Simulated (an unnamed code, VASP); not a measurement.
Two plane-wave programs on BN

```
CELL_PARAMETERS angstrom
2.53924 0.00000 0.00000
-1.26962 2.19904 0.00000
0.00000 0.00000 4.26569
ATOMIC_POSITIONS crystal
B 0.33333 0.66667 0.99972
B 0.66667 0.33333 0.49972
N 0.33333 0.66667 0.37428
N 0.66667 0.33333 0.87428
```

Change from the starting cell: strained cell.

Alike in both runs: functional PBEsol; k mesh 9 × 9 × 6; occupations gaussian, width 0.02 eV; no spin polarisation.

The unnamed code relaxed the structure, and its values are those at the end. VASP's run is a single point on that final structure, the one shown.

|  | VASP | unnamed code |
| --- | --- | --- |
| version | VASP 6.6.1 | unnamed code |
| potentials or method | VASP PAW PBE potentials, release 64 (B, N) | scalar-relativistic, plane waves, PAW |
| plane-wave cutoff (eV) | 600 | 420 |
| valence electrons in the cell | 16 | 16 |

```csv
,VASP,unnamed code,unnamed code less VASP
gap on the k mesh at the Fermi level (eV),4.92,4.93,+0.012
least direct gap on the mesh (eV),7.98,7.98,-0.001
pressure (GPa),-4.7,-5.1,-0.44
rms of the force components (eV/Å),0.006,0.000,-0.0057
```

VASP's potentials were made for PBE, not for PBEsol, and the unnamed code warns of the same on its side. The functional is the same, so the differences come from potentials, cutoffs and numerics. The unnamed code's warnings: stress scf threshold loose.

Time and hardware:

|  | unnamed code | VASP |
| --- | --- | --- |
| wall time | 1.9 s | not given |
| run on | 4 threads | 1 core |
| processor | Intel Xeon Platinum 8259CL (Skylake/Cascade Lake) | Intel Xeon 8259CL |
| launch command | `dft run input.yaml --threads 4 --pin off --max-ram 10240MiB --backend cpu --events-out ev --progress --plain --runs-dir out` | `mpirun -np 1 vasp_std > vasp.out` |

Each run was timed once on a host shared with other jobs, which can slow it. The unnamed code's time covers its whole relaxation, of 4 steps. The unnamed code was a development build. These times show the scale of the cost.
